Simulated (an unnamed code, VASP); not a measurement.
One calculation of B3Rh, two programs

File INCAR:

```
SYSTEM = B3Rh
PREC     = Accurate       ! precision mode
ENCUT    = 600            ! plane-wave cutoff, eV
EDIFF    = 1E-6           ! SCF threshold, eV
ISMEAR   = 0              ! smearing method
SIGMA    = 0.1            ! smearing width, eV
LREAL    = .FALSE.        ! projectors in reciprocal space
LASPH    = .TRUE.         ! aspherical terms in the spheres
NELM     = 100            ! most SCF steps
ALGO     = Normal         ! electronic algorithm
ISIF     = 3              ! what is computed and relaxed
LWAVE    = .FALSE.        ! write WAVECAR
LCHARG   = .FALSE.        ! write CHGCAR
GGA      = PE             ! functional
IBRION   = 2              ! ionic algorithm
NSW      = 90             ! ionic steps
EDIFFG   = -0.04          ! ionic threshold
```

The input KPOINTS:

```
regular mesh
0
G
  6 6 6
  0 0 0
```

Contents of POSCAR:

```
B3Rh
1.0
    3.5097570400      0.0000000000      0.0000000000
    0.0000000000      3.5097570400      0.0000000000
    0.0000000000      0.0000000000      3.5097570400
B Rh
3 1
Direct
    0.0000000000      0.5000000000      0.5000000000
    0.5000000000      0.0000000000      0.5000000000
    0.5000000000      0.5000000000      0.0000000000
    0.5000000000      0.5000000000      0.5000000000
```

Input for the unnamed code:

```yaml
crystal:
  lattice:
    - [3.50975704, 0.0, 0.0]
    - [0.0, 3.50975704, 0.0]
    - [0.0, 0.0, 3.50975704]
  atoms:
    - { symbol: B, position: [0.0, 0.5, 0.5] }
    - { symbol: B, position: [0.5, 0.0, 0.5] }
    - { symbol: B, position: [0.5, 0.5, 0.0] }
    - { symbol: Rh, position: [0.5, 0.5, 0.5] }
basis:
  ecutwfc: 420
kpoints:
  mp_grid: { grid: [6, 6, 6] }
hamiltonian:
  xc: pbe
scf:
  occupations: { method: gaussian, width: 0.1 }
  lower_state_search: "off"
output:
  forces: true
  stress: true
  eigenvalues: true
relax:
  adjacent_minimum: "off"
  f_tol: 0.04
  max_steps: 70
  cell: { stress_tol: 0.4 }
```

Alike in both runs: task relaxation of cell and atoms; functional PBE; k mesh 6 × 6 × 6; occupations gaussian, width 0.1 eV; no spin polarisation.

|  | VASP | unnamed code |
| --- | --- | --- |
| version | VASP 6.6.1 | unnamed code |
| potentials or method | VASP PAW PBE potentials, release 64 (B, Rh_pv), cutoff 600 eV | scalar-relativistic, plane waves, PAW |
| valence electrons in the cell | 24 | 26 |

|  | VASP | unnamed code | unnamed code less VASP |
| --- | --- | --- | --- |
| gap on the k mesh at the Fermi level, each at its own relaxed structure (eV) | 0.79 | 0.79 | -0.003 |
| relaxed volume (Å³/atom) | 16.36 | 16.33 | -0.032 |
| relaxed cell length with the largest relative difference (Å) | 4.030 | 4.027 | -0.0026 |

VASP's potentials hold 24 valence electrons a cell and the unnamed code's 26, so a difference there can come from the potentials and not from the codes.

Noted on VASP's run: the volume moved by over 15 %.

Time and hardware:

|  | unnamed code | VASP |
| --- | --- | --- |
| wall time | 11 s | not given |
| run on | 1 thread | 1 core |
| processor | Arm Neoverse V2 | AMD EPYC 7R13 |
| launch command | `dft run input.yaml --threads 1 --pin off --max-ram 2048MiB --backend cpu --events-out ev --progress --plain --runs-dir out` | `mpirun -np 1 vasp_std > vasp.out` |

Each time is that of a single run on a host shared with other jobs, which can slow it. The unnamed code's time covers its whole relaxation, of 8 steps. The unnamed code was a development build. These times show the scale of the cost.
